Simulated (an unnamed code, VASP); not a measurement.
# One calculation of Zn, two programs

```
CELL_PARAMETERS angstrom
4.28852 0.00000 0.00000
-2.14426 3.71397 0.00000
0.00000 0.00000 2.61220
ATOMIC_POSITIONS crystal
Zn 0.00000 0.00000 0.00000
Zn 0.33333 0.66667 0.50000
Zn 0.66667 0.33333 0.50000
```

Alike in both runs: task single point; functional LDA; k mesh 10 × 10 × 14; occupations fermi-dirac, width 0.1 eV; no spin polarisation.

|  | VASP | unnamed code |
| --- | --- | --- |
| version | VASP 6.6.1 | unnamed code |
| potentials or method | VASP PAW LDA potentials, release 64 (Zn), cutoff 520 eV | plane waves (420 eV) with PAW, scalar-relativistic |
| valence electrons in the cell | 36 | 36 |

```csv
,VASP,unnamed code,unnamed code less VASP
pressure (GPa),0.6,-0.1,-0.72
"traceless stress, the component that is largest in VASP (GPa)",0.69,0.70,+0.005
```

LDA's correlation is that of Perdew and Zunger in VASP and of Perdew and Wang (1992) in the unnamed code.
